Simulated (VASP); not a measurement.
Input of a VASP 6.6.1 run:

Contents of POSCAR:

```
CaO
1.0
    2.9032089656      0.0000000000      0.0000000000
    0.0000000000      2.9032089656      0.0000000000
    0.0000000000      0.0000000000      2.9032089656
Ca O
1 1
Direct
    0.0000000000      0.0000000000      0.0000000000
    0.5000000000      0.5000000000      0.5000000000
```

File INCAR.step1:

```
PREC = Accurate
ENCUT = 520
EDIFF = 1E-5
ISMEAR = 0
SIGMA = 0.01
LREAL = F
LASPH = T
NELM = 80
ALGO = Normal
ISIF = 2
LWAVE = T
LCHARG = F
NBANDS = 15
GGA = PE
```

INCAR.step2

```
PREC = Accurate
ENCUT = 520
EDIFF = 1E-7
ISMEAR = 0
SIGMA = 0.01
LREAL = F
LASPH = T
NELM = 80
ALGO = Normal
ISIF = 2
LWAVE = F
LCHARG = F
GGA = PE
LHFCALC = T
HFSCREEN = 0.2079
PRECFOCK = Normal
NBANDS = 15
ISTART = 1
```

KPOINTS

```
regular mesh
0
Gamma
  6 6 6
```

Potentials or basis: VASP PAW PBE potentials, release 64 (Ca_sv, O).

Run with:

```console
$ cat potpaw_PBE.64/Ca_sv/POTCAR potpaw_PBE.64/O/POTCAR > POTCAR
$ cp INCAR.step1 INCAR
$ mpirun -np 1 vasp_std > vasp.out
$ cp INCAR.step2 INCAR
$ mpirun -np 1 vasp_std > vasp.out
```

Task: Predict the pressure.

Result: 1.3 GPa.

Task: Predict the band gap on the k mesh.

Result: 4.47 eV (least direct gap 4.82 eV).

Caveat: the structure was generated, so it needn't be the stable form of CaO; the PAW data sets were made with another functional, which shifts forces and pressure a little. A k mesh can miss the band edges.

Timing: the HSE06 single point behind this (2 atoms in its input) took 55 min (wall time) on one MPI rank of Intel Xeon 8259CL. The host was shared, so the time is rough.
